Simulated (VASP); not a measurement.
# ScTiF5 (P4/mmm) in VASP: single point with PBE

Aim: the single point of ScTiF5 with PBE.

Program: VASP 6.6.1. These are calculated values, not measurements. Logs are shortened: lines on timing, memory, paths and dates and some standing lists are left out, and cuts for length are marked.

### 1 The cell of the first run

The structure is tetragonal, space group P4/mmm (No. 123). The conventional cell has a = 5.483 Å, b = 5.483 Å, c = 3.672 Å, α = 90.00°, β = 90.00°, γ = 90.00°. Within 2.6 Å of Sc (site symmetry 4/mmm) lie 4 F at 1.95 Å. Within 2.4 Å of Ti (site symmetry 4/mmm) lie 6 F at 1.84 to 1.93 Å. F (site symmetry m2m) has 1 Ti at 1.93 Å and 1 Sc at 1.95 Å and 6 F at 2.66 to 2.76 Å within 2.8 Å. F (site symmetry 4/mmm) has 2 Ti at 1.84 Å within 2.4 Å.

### 2 Single point, PBE, collinear spin (15.77 Å³/atom)

Input file INCAR:

```
SYSTEM = ScTiF5
PREC = Accurate ; ENCUT = 520
EDIFF = 1E-6 ; ISMEAR = 0
SIGMA = 0.1 ; LREAL = .FALSE.
LASPH = .TRUE. ; NELM = 150
ALGO = Normal ; ISIF = 2
LWAVE = .FALSE. ; LCHARG = .FALSE.
ISPIN = 2 ; MAGMOM = 0 0.84 0 0 0 0 0
LORBIT = 11 ; LMAXMIX = 4
GGA = PE ; NBANDS = 42
```

Input file KPOINTS:

```
regular mesh
0
G
  6 6 8
  0 0 0
```

Input file POSCAR:

```
ScTiF5
1.0
    5.4833051953      0.0000000000      0.0000000000
    0.0000000000      5.4833051953      0.0000000000
    0.0000000000      0.0000000000      3.6715151976
Sc Ti F
1 1 5
Direct
    0.0000000000      0.0000000000      0.5000000000
    0.5000000000      0.5000000000      0.5000000000
    0.7485227272      0.7485227272      0.5000000000
    0.2514772728      0.2514772728      0.5000000000
    0.2514772728      0.7485227272      0.5000000000
    0.7485227272      0.2514772728      0.5000000000
    0.5000000000      0.5000000000      0.0000000000
```

Potentials or basis: VASP PAW PBE potentials, release 64 (Sc_sv, Ti_sv, F).

Started as:

```sh
$ cat potpaw_PBE.64/Sc_sv/POTCAR potpaw_PBE.64/Ti_sv/POTCAR potpaw_PBE.64/F/POTCAR > POTCAR
$ mpirun -np 1 vasp_std > vasp.out
```

OUTCAR:

```text
SYSTEM = ScTiF5
   PREC = Accurate
   ENCUT = 520
   EDIFF = 1E-6
   ISMEAR = 0
   LREAL = .FALSE.
   LASPH = .TRUE.
   NELM = 150
   ISIF = 2
   ISPIN = 2
   LORBIT = 11
   GGA = PE

 ion  position               nearest neighbor table
   1  0.000  0.000  0.500-   3 1.95   4 1.95   5 1.95   6 1.95
   2  0.500  0.500  0.500-   7 1.84   7 1.84   5 1.93   6 1.93   3 1.93   4 1.93
   3  0.749  0.749  0.500-   2 1.93   1 1.95
   4  0.251  0.251  0.500-   2 1.93   1 1.95
   5  0.251  0.749  0.500-   2 1.93   1 1.95
   6  0.749  0.251  0.500-   2 1.93   1 1.95
   7  0.500  0.500  0.000-   2 1.84   2 1.84

  LATTYP: Found a simple tetragonal cell.
 ALAT       =     5.4833051953
 C/A-ratio  =     0.6695806757

  Lattice vectors:

 A1 = (   5.4833051953,   0.0000000000,   0.0000000000)
 A2 = (   0.0000000000,   5.4833051953,   0.0000000000)
 A3 = (   0.0000000000,   0.0000000000,   3.6715151976)

Analysis of symmetry for initial positions (statically):
=====================================================================
 Subroutine PRICEL returns:
 Original cell was already a primitive cell.

 Routine SETGRP: Setting up the symmetry group for a
 simple tetragonal supercell.

 Subroutine GETGRP returns: Found 16 space group operations
 (whereof 16 operations were pure point group operations)
 out of a pool of 16 trial point group operations.

The static configuration has the point symmetry D_4h.

Analysis of symmetry for dynamics (positions and initial velocities):
=====================================================================
 Subroutine PRICEL returns:
 Original cell was already a primitive cell.

 Routine SETGRP: Setting up the symmetry group for a
 simple tetragonal supercell.

 Subroutine GETGRP returns: Found 16 space group operations
 (whereof 16 operations were pure point group operations)
 out of a pool of 16 trial point group operations.

The dynamic configuration has the point symmetry D_4h.

Analysis of structural, dynamic, and magnetic symmetry:
=====================================================================
 Subroutine PRICEL returns:
 Original cell was already a primitive cell.

 Routine SETGRP: Setting up the symmetry group for a
 simple tetragonal supercell.

 Subroutine GETGRP returns: Found 16 space group operations
[... 147 lines left out ...]
  volume of cell :      110.39
 maximum number of plane-waves:      3008
 NGX is ok and might be reduce to    42

 number of electron      57.9999968 magnetization       1.2492135

 Free energy of the ion-electron system (eV)
  ---------------------------------------------------
  ext. energy  EPLUGINS =         0.00000000
  ---------------------------------------------------
  free energy    TOTEN  =       -45.78273036 eV

  energy without entropy =      -45.77283572  energy(sigma->0) =      -45.77778304

 E-fermi :   3.2397     XC(G=0):  -8.5458

 val. band max:        3.2226724361   @ k =   0.1667   0.1667   0.5000
 cond. band min:       3.2971829265   @ k =   0.3333   0.0000   0.0000
 fundamental gap:      0.0745104905
 Fermi energy:         3.2397113122

 spin component 1

 k-point     1 :       0.0000    0.0000    0.0000
  band No.  band energies     occupation
      1     -55.9474      1.00000
      2     -47.5339      1.00000
      3     -32.3857      1.00000
      4     -32.3857      1.00000
      5     -32.3568      1.00000
      6     -26.7764      1.00000
[... 1045 lines left out ...]
     40       7.9547      0.00000
     41      10.4013      0.00000

 [... further k-points ...]

 spin component 2

 k-point     1 :       0.0000    0.0000    0.0000
  band No.  band energies     occupation
      1     -55.0059      1.00000
      2     -47.4225      1.00000
      3     -31.5301      1.00000
      4     -31.5301      1.00000
      5     -31.3229      1.00000
      6     -26.6860      1.00000
[... 1045 lines left out ...]
     40       8.0268      0.00000
     41      10.5772      0.00000

 [... further k-points ...]

 [bands above 41 left out]

------------------------ aborting loop because EDIFF is reached ----------------------------------------

  FORCE on cell =-STRESS in cart. coord.  units (eV):
  Direction    XX          YY          ZZ          XY          YZ          ZX
  --------------------------------------------------------------------------------------
  -------------------------------------------------------------------------------------
  Total        9.0969163      9.0969163      8.7910644      0.0000000      0.0000000      0.0000000
  in kB      132.0306049    132.0306049    127.5915384      0.0000000      0.0000000      0.0000000
  external PRESSURE =     130.5509161 kB  Pullay stress =       0.0000000 kB

 VOLUME and BASIS-vectors are now :
 -----------------------------------------------------------------------------
  energy-cutoff  :      520.00
  volume of cell :      110.39
      direct lattice vectors                 reciprocal lattice vectors
     5.483305195  0.000000000  0.000000000     0.182371757  0.000000000  0.000000000
     0.000000000  5.483305195  0.000000000     0.000000000  0.182371757  0.000000000
     0.000000000  0.000000000  3.671515198     0.000000000  0.000000000  0.272367114

 POSITION                                       TOTAL-FORCE (eV/Angst)
 -----------------------------------------------------------------------------------
      0.00000      0.00000      1.83576         0.000000      0.000000      0.000000
      2.74165      2.74165      1.83576         0.000000      0.000000      0.000000
      4.10438      4.10438      1.83576        -0.027880     -0.027880     -0.000000
      1.37893      1.37893      1.83576         0.027880      0.027880      0.000000
      1.37893      4.10438      1.83576         0.027880     -0.027880     -0.000000
      4.10438      1.37893      1.83576        -0.027880      0.027880      0.000000
      2.74165      2.74165      0.00000         0.000000      0.000000      0.000000
 -----------------------------------------------------------------------------------
    total drift:                                0.000000      0.000000      0.000000

  FREE ENERGIE OF THE ION-ELECTRON SYSTEM (eV)
  ---------------------------------------------------
  free  energy   TOTEN  =       -45.7827303593 eV

  energy  without entropy=      -45.7728357199  energy(sigma->0) =      -45.77778304

 total charge

# of ion       s       p       d       tot
------------------------------------------
    1        2.231   6.211   1.116   9.558
    2        2.183   6.254   1.926  10.363
    3        1.741   4.404   0.000   6.145
    4        1.741   4.404   0.000   6.145
    5        1.741   4.404   0.000   6.145
    6        1.741   4.404   0.000   6.145
    7        1.746   4.427   0.000   6.172
--------------------------------------------------
tot         13.124  34.508   3.042  50.674

 magnetization (x)

# of ion       s       p       d       tot
------------------------------------------
    1        0.016   0.006   0.121   0.143
    2        0.005   0.007   0.899   0.911
    3       -0.000  -0.000   0.000  -0.001
    4       -0.000  -0.000   0.000  -0.001
    5       -0.000  -0.000   0.000  -0.001
    6       -0.000  -0.000   0.000  -0.001
    7       -0.001  -0.017   0.000  -0.018
--------------------------------------------------
tot          0.020  -0.006   1.020   1.034
```

OSZICAR:

```text
N       E                     dE             d eps       ncg     rms          rms(c)
DAV:   1     0.930551471617E+03    0.93055E+03   -0.28609E+04  8416   0.146E+03
DAV:   2     0.750497144742E+02   -0.85550E+03   -0.81416E+03  9264   0.486E+02
DAV:   3    -0.457740140927E+02   -0.12082E+03   -0.11808E+03 11984   0.198E+02
[... 11 lines left out ...]
DAV:  15    -0.457826428833E+02   -0.16116E-03   -0.24230E-04 10850   0.100E-01    0.612E-02
DAV:  16    -0.457826956578E+02   -0.52774E-04   -0.43319E-05  9888   0.468E-02    0.317E-02
DAV:  17    -0.457827225898E+02   -0.26932E-04   -0.20709E-05 10548   0.346E-02    0.984E-03
DAV:  18    -0.457827279812E+02   -0.53914E-05   -0.47221E-06  9426   0.127E-02    0.529E-03
DAV:  19    -0.457827298916E+02   -0.19104E-05   -0.27528E-06  7300   0.965E-03    0.287E-03
DAV:  20    -0.457827303593E+02   -0.46771E-06   -0.40305E-07  6596   0.442E-03
   1 F= -.45782730E+02 E0= -.45777783E+02  d E =-.989464E-02  mag=     1.2492
```

stdout:

```text
POSCAR found type information on POSCAR ScTiF
 POSCAR found :  3 types and       7 ions
 scaLAPACK will be used
 LDA part: xc-table for (Slater+PW92), standard interpolation
 POSCAR, INCAR and KPOINTS ok, starting setup
 FFT: planning ... GRIDC
 FFT: planning ... GRID_SOFT
 FFT: planning ... GRID
 WAVECAR not read
 entering main loop
```

It took 13 min on 1 thread of Intel Xeon 8481C, shared host; peak memory 0.47 GiB.

Results:

* Free energy: -45.7827 eV
* Pressure: 13.1 GPa
* Largest force: 0.039 eV/Å
* Net moment: 1.25 μB per cell
* Site moments: Sc +0.14; Ti +0.91; F -0.00, -0.02 (each value once) μB
* Valence electrons inside the program's atomic spheres: Sc 9.56; Ti 10.36; F 6.14, 6.17 (each value once)

Forces on the atoms (eV/Å):
```
Sc   0.000  0.000  0.000
Ti   0.000  0.000  0.000
F   -0.028 -0.028  0.000
F    0.028  0.028  0.000
F    0.028 -0.028  0.000
F   -0.028  0.028  0.000
F    0.000  0.000  0.000
```

Stress tensor (GPa, compression positive):
```
13.20  0.00  0.00
 0.00 13.20  0.00
 0.00  0.00 12.76
```

Levels at points of the mesh, in eV from the Fermi level:
Spin up:
| k point | band 27 | band 28 | band 29 | band 30 | band 31 | band 32 |
| --- | --- | --- | --- | --- | --- | --- |
| (0.00, 0.00, 0.00) | -6.59 | -6.00 | -1.33 | -0.45 | -0.45 | -0.24 |
| (0.50, 0.00, 0.00) | -6.44 | -6.43 | -1.18 | -0.36 | -0.32 | 0.17 |
| (0.50, 0.50, 0.00) | -6.87 | -6.66 | -1.11 | -0.43 | -0.43 | 0.27 |
| (0.00, 0.00, 0.50) | -6.57 | -5.99 | -0.19 | 0.55 | 0.55 | 1.63 |
| (0.50, 0.00, 0.50) | -6.41 | -6.41 | 0.21 | 0.74 | 0.84 | 1.27 |
| (0.50, 0.50, 0.50) | -6.70 | -6.70 | 0.30 | 0.58 | 0.58 | 1.55 |
Spin down:
```tsv
k point	band 24	band 25	band 26	band 27	band 28	band 29	band 30	band 31	band 32	band 33
(0.00, 0.00, 0.00)	-6.84	-6.64	-6.59	-6.59	-6.00	-0.96	0.52	0.67	0.67	2.26
(0.50, 0.00, 0.00)	-6.97	-6.93	-6.89	-6.44	-6.43	-0.79	0.84	0.87	1.05	2.06
(0.50, 0.50, 0.00)	-7.16	-6.95	-6.95	-6.85	-6.64	-0.71	0.70	0.70	1.14	2.24
(0.00, 0.00, 0.50)	-6.68	-6.68	-6.57	-6.57	-5.99	0.58	1.20	1.20	2.27	2.27
(0.50, 0.00, 0.50)	-7.24	-6.66	-6.44	-6.41	-6.41	1.10	1.40	1.49	1.87	2.00
(0.50, 0.50, 0.50)	-7.16	-7.06	-7.06	-6.69	-6.69	1.19	1.22	1.22	2.20	2.20
```

Caveat: the cell stands under pressure; semilocal functionals often make such compounds metallic where correlation or magnetic order opens a gap, which also shifts bond lengths.
